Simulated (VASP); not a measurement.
# GaN (v_r1.b) in VASP: single point with PBEsol+D3(BJ)

Aim: the single point of GaN (v_r1.b) with PBEsol+D3(BJ).

Program: VASP 6.6.1. These are calculated values, not measurements. Logs are shortened: lines on timing, memory, paths and dates and some standing lists are left out, and cuts for length are marked.

## 1. The cell of the first run

The cell holds a slab with vacuum, 2 atoms: a = 3.148 Å, b = 3.148 Å, c = 21.320 Å, α = 90.00°, β = 90.00°, γ = 120.00°.

## 2. Single point, PBEsol+D3(BJ)

The input, INCAR:

```
SYSTEM = GaN
PREC = Accurate
ENCUT = 520
EDIFF = 1E-6
ISMEAR = 0
SIGMA = 0.04
LREAL = .FALSE.
LASPH = .TRUE.
NELM = 120
ALGO = Normal
ISIF = 2
LWAVE = .FALSE.
LCHARG = .FALSE.
LDIPOL = .TRUE.
IDIPOL = 3
DIPOL = 0.5 0.5 0.641
GGA = PS
IVDW = 12
NBANDS = 16
GGA_COMPAT = .FALSE.
NELMDL = -8
```

The input, KPOINTS:

```
regular mesh
0
G
  12 12 1
  0 0 0
```

The input, POSCAR:

```
GaN
1.0
    3.1477922019      0.0000000000      0.0000000000
   -1.5738961010      2.7260680127      0.0000000000
    0.0000000000      0.0000000000     21.3200000000
Ga N
1 1
Direct
    0.0000000000      0.0000000000      0.6401648345
    0.3333333333      0.6666666667      0.6421193117
```

Potentials or basis: VASP PAW PBE potentials, release 64 (Ga_d, N).

Run with:

```console
$ cat potpaw_PBE.64/Ga_d/POTCAR potpaw_PBE.64/N/POTCAR > POTCAR
$ mpirun -np 1 vasp_std > vasp.out
```

OUTCAR:

```text
SYSTEM = GaN
   PREC = Accurate
   ENCUT = 520
   EDIFF = 1E-6
   ISMEAR = 0
   LREAL = .FALSE.
   LASPH = .TRUE.
   NELM = 120
   ISIF = 2
   GGA = PS
   IVDW = 12
   NELMDL = -8
 IVDW          = 12

 ion  position               nearest neighbor table
   1  0.000  0.000  0.640-   2 1.82   2 1.82   2 1.82
   2  0.333  0.667  0.642-   1 1.82   1 1.82   1 1.82

  LATTYP: Found a hexagonal cell.
 ALAT       =     3.1477922019
 C/A-ratio  =     6.7730010854

  Lattice vectors:

 A1 = (   3.1477922019,   0.0000000000,   0.0000000000)
 A2 = (  -1.5738961010,   2.7260680127,   0.0000000000)
 A3 = (   0.0000000000,   0.0000000000,  21.3200000000)

Analysis of symmetry for initial positions (statically):
=====================================================================
 Subroutine PRICEL returns:
 Original cell was already a primitive cell.

 Routine SETGRP: Setting up the symmetry group for a
 hexagonal supercell.

 Subroutine GETGRP returns: Found  6 space group operations
 (whereof  6 operations were pure point group operations)
 out of a pool of 24 trial point group operations.

The static configuration has the point symmetry C_3v.

Analysis of symmetry for dynamics (positions and initial velocities):
=====================================================================
 Subroutine PRICEL returns:
 Original cell was already a primitive cell.

 Routine SETGRP: Setting up the symmetry group for a
 hexagonal supercell.

 Subroutine GETGRP returns: Found  6 space group operations
 (whereof  6 operations were pure point group operations)
 out of a pool of 24 trial point group operations.

The dynamic configuration has the point symmetry C_3v.

 Subroutine INISYM returns: Found  6 space group operations
 (whereof  6 operations are pure point group operations),
 and found     1 'primitive' translations

----------------------------------------------------------------------------------------

                                     Primitive cell

  volume of cell :     182.9490

  direct lattice vectors                    reciprocal lattice vectors
     3.147792202  0.000000000  0.000000000     0.317682978  0.183414353  0.000000000
    -1.573896101  2.726068013  0.000000000     0.000000000  0.366828705  0.000000000
     0.000000000  0.000000000 21.320000000     0.000000000  0.000000000  0.046904315

  length of vectors
     3.147792202  3.147792202 21.320000000     0.366828705  0.366828705  0.046904315

  position of ions in fractional coordinates (direct lattice)
     0.000000000  0.000000000  0.640164834
     0.333333333  0.666666667  0.642119312

  ion indices of the primitive-cell ions
   primitive index   ion index
                 1           1
                 2           2

----------------------------------------------------------------------------------------

 KPOINTS: regular mesh

Automatic generation of k-mesh.
 Grid dimensions read from file:
 generate k-points for:   12   12    1

 Generating k-lattice:

  Cartesian coordinates                     Fractional coordinates (reciprocal lattice)
     0.026473581  0.015284529  0.000000000     0.083333333  0.000000000  0.000000000
     0.000000000  0.030569059  0.000000000     0.000000000  0.083333333  0.000000000
     0.000000000  0.000000000  0.046904315     0.000000000  0.000000000  1.000000000

  Length of vectors
     0.030569059  0.030569059  0.046904315

  Shift w.r.t. Gamma in fractional coordinates (k-lattice)
     0.000000000  0.000000000  0.000000000

 Subroutine IBZKPT returns following result:
 ===========================================

 Found     19 irreducible k-points:

 Following reciprocal coordinates:
            Coordinates               Weight
  0.000000  0.000000  0.000000      1.000000
  0.083333 -0.000000  0.000000      6.000000
  0.166667  0.000000  0.000000      6.000000
  0.250000  0.000000  0.000000      6.000000
  0.333333  0.000000  0.000000      6.000000
  0.416667  0.000000  0.000000      6.000000
[... 11 lines left out ...]
  0.333333  0.250000  0.000000     12.000000
  0.333333  0.333333  0.000000      2.000000
   k-points           NKPTS =     19   k-points in BZ     NKDIM =     19   number of bands    NBANDS=     16
   number of dos      NEDOS =    301   number of ions     NIONS =      2
   total plane-waves  NPLWV =  92160
   dimension x,y,z NGX =    24 NGY =   24 NGZ =  160
   dimension x,y,z NGXF=    48 NGYF=   48 NGZF=  320
   ions per type =               1   1
   NGX,Y,Z   is equivalent  to a cutoff of  12.68, 12.68, 12.48 a.u.
   NGXF,Y,Z  is equivalent  to a cutoff of  25.35, 25.35, 24.95 a.u.
 SYSTEM =  GaN
   PREC   = accura    normal or accurate (medium, high low for compatibility)
   ISTART =      0    job   : 0-new  1-cont  2-samecut
   ICHARG =      2    charge: 1-file 2-atom 10-const
   ISPIN  =      1    spin polarized calculation?
   LNONCOLLINEAR =      F non collinear calculations
   LSORBIT =      F    spin-orbit coupling
   LASPH  =      T    aspherical Exc in radial PAW
   ENCUT  =  520.0 eV  38.22 Ry    6.18 a.u.   5.85  5.85 39.64*2*pi/ulx,y,z
   NELM   =    120;   NELMIN=  2; NELMDL= -8     # of ELM steps
   EDIFF  = 0.1E-05   stopping-criterion for ELM
   LREAL  =      F    real-space projection
   EDIFFG = 0.1E-04   stopping-criterion for IOM
   NSW    =      0    number of steps for IOM
   IBRION =     -1    ionic relax: 0-MD 1-quasi-New 2-CG
   NFREE  =      0    steps in history (QN), initial steepest desc. (CG)
   ISIF   =      2    stress and relaxation
   ISYM   =      2    0-nonsym 1-usesym 2-fastsym
   POTIM  = 0.5000    time-step for ionic-motion
   TEBEG  =    0.0;   TEEND  =   0.0 temperature during run
   PSTRESS=    0.0 pullay stress
   NELECT =      18.0000    total number of electrons
   NUPDOWN=      -1.0000    fix difference up-down
   EMIN   =  10.00;   EMAX   =-10.00  energy-range for DOS
   EFERMI =   0.00;   METHOD = LEGACY
   ISMEAR =     0;   SIGMA  =   0.04  broadening in eV -4-tet -1-fermi 0-gaus
   EFERMI_NEDOS =   21; number of points for ismear=-14 and -15
   IALGO  =     38    algorithm
   IMIX   =      4    mixing-type and parameters
     AMIX     =   0.40;   BMIX     =  1.00
     AMIX_MAG =   1.60;   BMIX_MAG =  1.00
  volume/ion in A,a.u.               =      91.47       617.30
  Fermi-wavevector in a.u.,A,eV,Ry     =   0.755769  1.428196  7.771466  0.571187
  Thomas-Fermi vector in A             =   1.853738
   LORBIT       =      0    0 simple, 1 ext, 2 COOP (PROOUT), +10 PAW based schemes
   GGA     = PS    functional components
   LHFCALC =     F    Hartree Fock is set to
   AEXX    =    0.0000 exact exchange contribution
   IVDW    =    12    specifies the selected vdW correction
   LEPSILON=     F    determine dielectric tensor
   LRPA    =     F    only Hartree local field effects (RPA)
 non-spin polarized calculation
 Gauss-broadening in eV      SIGMA  =   0.04
  energy-cutoff  :      520.00
  volume of cell :      182.95
 maximum number of plane-waves:      4956
 NGX is ok and might be reduce to    24
   NGX = 11   NGY = 11   NGZ = 79

 number of electron      18.0000009 magnetization

 dipolmoment           0.000000      0.000000      0.012136 electrons x Angstroem

 Free energy of the ion-electron system (eV)
  ---------------------------------------------------
  ext. energy  EPLUGINS =         0.00000000
  ---------------------------------------------------
  free energy    TOTEN  =       -12.24028930 eV

  energy without entropy =      -12.24028930  energy(sigma->0) =      -12.24028930

 E-fermi :  -3.9112     XC(G=0):  -2.1086

 val. band max:       -4.1126649123   @ k =   0.3333   0.3333   0.0000
 cond. band min:      -1.5956501349   @ k =   0.0000   0.0000   0.0000
 fundamental gap:      2.5170147774
 Fermi energy:        -3.9112403343

 k-point     1 :       0.0000    0.0000    0.0000
  band No.  band energies     occupation
      1     -19.6070      2.00000
      2     -17.3970      2.00000
      3     -17.3970      2.00000
      4     -17.0576      2.00000
      5     -17.0576      2.00000
      6     -16.4147      2.00000
[... 8 lines left out ...]
     15       3.0549      0.00000
     16       3.4112      0.00000

 k-point     2 :       0.0833   -0.0000    0.0000
  band No.  band energies     occupation
      1     -19.5458      2.00000
      2     -17.3987      2.00000
      3     -17.3737      2.00000
      4     -17.0683      2.00000
      5     -17.0590      2.00000
      6     -16.3809      2.00000
[... 8 lines left out ...]
     15       3.2189      0.00000
     16       3.4831      0.00000

 k-point     3 :       0.1667    0.0000    0.0000
  band No.  band energies     occupation
      1     -19.3818      2.00000
      2     -17.3952      2.00000
      3     -17.3090      2.00000
      4     -17.0969      2.00000
      5     -17.0630      2.00000
      6     -16.2733      2.00000
[... 8 lines left out ...]
     15       3.6581      0.00000
     16       3.7026      0.00000

 k-point     4 :       0.2500    0.0000    0.0000
  band No.  band energies     occupation
      1     -19.1718      2.00000
      2     -17.3694      2.00000
      3     -17.2180      2.00000
      4     -17.1349      2.00000
      5     -17.0682      2.00000
      6     -16.0717      2.00000
[... 8 lines left out ...]
     15       4.0386      0.00000
     16       4.2409      0.00000

 k-point     5 :       0.3333    0.0000    0.0000
  band No.  band energies     occupation
      1     -18.9893      2.00000
      2     -17.3188      2.00000
      3     -17.1716      2.00000
      4     -17.1253      2.00000
      5     -17.0717      2.00000
      6     -15.7593      2.00000
[... 8 lines left out ...]
     15       4.6850      0.00000
     16       4.7978      0.00000

 k-point     6 :       0.4167    0.0000    0.0000
  band No.  band energies     occupation
      1     -18.8798      2.00000
      2     -17.2693      2.00000
      3     -17.1971      2.00000
      4     -17.0839      2.00000
      5     -17.0454      2.00000
      6     -15.3998      2.00000
[... 8 lines left out ...]
     15       5.5620      0.00000
     16       5.6896      0.00000

 k-point     7 :       0.5000    0.0000    0.0000
  band No.  band energies     occupation
      1     -18.8454      2.00000
      2     -17.2501      2.00000
      3     -17.2056      2.00000
      4     -17.0833      2.00000
      5     -17.0207      2.00000
      6     -15.2205      2.00000
[... 8 lines left out ...]
     15       6.2360      0.00000
     16       6.3842      0.00000

 k-point     8 :       0.0833    0.0833    0.0000
  band No.  band energies     occupation
      1     -19.4330      2.00000
      2     -17.4001      2.00000
      3     -17.3277      2.00000
      4     -17.0875      2.00000
      5     -17.0622      2.00000
      6     -16.3100      2.00000
[... 8 lines left out ...]
     15       3.5354      0.00000
     16       3.6226      0.00000

 k-point     9 :       0.1667    0.0833    0.0000
  band No.  band energies     occupation
      1     -19.2454      2.00000
      2     -17.3904      2.00000
      3     -17.2460      2.00000
      4     -17.1196      2.00000
      5     -17.0680      2.00000
      6     -16.1531      2.00000
[... 8 lines left out ...]
     15       3.8940      0.00000
     16       4.1170      0.00000
[... 77 lines left out ...]
 k-point    14 :       0.2500    0.1667    0.0000
  band No.  band energies     occupation
      1     -18.9191      2.00000
      2     -17.3448      2.00000
      3     -17.1735      2.00000
      4     -17.0977      2.00000
      5     -17.0741      2.00000
      6     -15.5792      2.00000
[... 8 lines left out ...]
     15       4.9741      0.00000
     16       5.0900      0.00000

 k-point    15 :       0.3333    0.1667    0.0000
  band No.  band energies     occupation
      1     -18.8242      2.00000
      2     -17.3059      2.00000
      3     -17.1913      2.00000
      4     -17.0989      2.00000
      5     -17.0375      2.00000
      6     -15.2057      2.00000
[... 8 lines left out ...]
     15       5.8264      0.00000
     16       5.9267      0.00000

 k-point    16 :       0.4167    0.1667    0.0000
  band No.  band energies     occupation
      1     -18.7935      2.00000
      2     -17.2880      2.00000
      3     -17.1976      2.00000
      4     -17.1014      2.00000
      5     -17.0249      2.00000
      6     -15.0282      2.00000
[... 8 lines left out ...]
     15       6.6418      0.00000
     16       6.7862      0.00000

 k-point    17 :       0.2500    0.2500    0.0000
  band No.  band energies     occupation
      1     -18.8169      2.00000
      2     -17.3261      2.00000
      3     -17.1847      2.00000
      4     -17.1055      2.00000
      5     -17.0416      2.00000
      6     -15.2012      2.00000
[... 8 lines left out ...]
     15       5.7002      0.00000
     16       5.8179      0.00000

 k-point    18 :       0.3333    0.2500    0.0000
  band No.  band energies     occupation
      1     -18.7631      2.00000
      2     -17.3083      2.00000
      3     -17.1892      2.00000
      4     -17.1153      2.00000
      5     -17.0294      2.00000
      6     -14.9138      2.00000
[... 8 lines left out ...]
     15       6.6155      0.00000
     16       6.7234      0.00000

 k-point    19 :       0.3333    0.3333    0.0000
  band No.  band energies     occupation
      1     -18.7406      2.00000
      2     -17.3087      2.00000
      3     -17.1862      2.00000
      4     -17.1237      2.00000
      5     -17.0298      2.00000
      6     -14.7930      2.00000
[... 8 lines left out ...]
     15       7.4584      0.00000
     16       7.7474      0.00000

------------------------ aborting loop because EDIFF is reached ----------------------------------------

 vacuum level on the upper side and lower side of the slab       (xc-potential included)         0.001        -0.256

 Edisp (eV)   -0.13393

 E8    (eV) :    -0.0875

  FORCE on cell =-STRESS in cart. coord.  units (eV):
  Direction    XX          YY          ZZ          XY          YZ          ZX
  --------------------------------------------------------------------------------------
  -------------------------------------------------------------------------------------
  Total       1.02975     1.02975    -0.01836    -0.00000     0.00000     0.00000
  in kB       9.01806     9.01806    -0.16081    -0.00000     0.00000     0.00000
  external pressure =        5.96 kB  Pullay stress =        0.00 kB

 VOLUME and BASIS-vectors are now :
 -----------------------------------------------------------------------------
  energy-cutoff  :      520.00
  volume of cell :      182.95
      direct lattice vectors                 reciprocal lattice vectors
     3.147792202  0.000000000  0.000000000     0.317682978  0.183414353  0.000000000
    -1.573896101  2.726068013  0.000000000     0.000000000  0.366828705  0.000000000
     0.000000000  0.000000000 21.320000000     0.000000000  0.000000000  0.046904315

 POSITION                                       TOTAL-FORCE (eV/Angst)
 -----------------------------------------------------------------------------------
      0.00000      0.00000     13.64831         0.000000      0.000000      0.148870
     -0.00000      1.81738     13.68998        -0.000000      0.000000     -0.148870
 -----------------------------------------------------------------------------------
    total drift:                                0.000005     -0.000001     -0.000431

  FREE ENERGIE OF THE ION-ELECTRON SYSTEM (eV)
  ---------------------------------------------------
  free  energy   TOTEN  =       -12.3742160672 eV

  energy  without entropy=      -12.3742160672  energy(sigma->0) =      -12.37421607

 vacuum level on the upper side and lower side of the slab         1.238         0.978
```

It took 3.8 min on 1 thread of Intel Xeon Platinum 8259CL at 2.50GHz (Skylake/Cascade Lake), shared host; peak memory 0.3 GiB.

What came out:

```
Free energy                : -12.3742 eV
Largest force              : 0.149 eV/Å
Band gap on the k mesh     : 2.52 eV, indirect (least direct gap 2.68 eV)
Dispersion energy per atom : -0.067 eV
```

Forces in eV/Å, atoms in the order of the input:
```
Ga   0.000  0.000  0.149
N    0.000  0.000 -0.149
```

Levels at points of the mesh, in eV from the valence-band top:
```csv
k point,band 6,band 7,band 8,band 9,band 10,band 11,band 12,band 13
"(0.00, 0.00, 0.00)",-12.30,-2.79,-0.16,-0.16,2.52,4.92,5.26,5.72
"(0.50, 0.00, 0.00)",-11.11,-6.27,-2.12,-0.37,4.83,5.62,8.54,9.50
```

Caveat: the PAW data sets were made with another functional, which shifts forces and pressure a little.
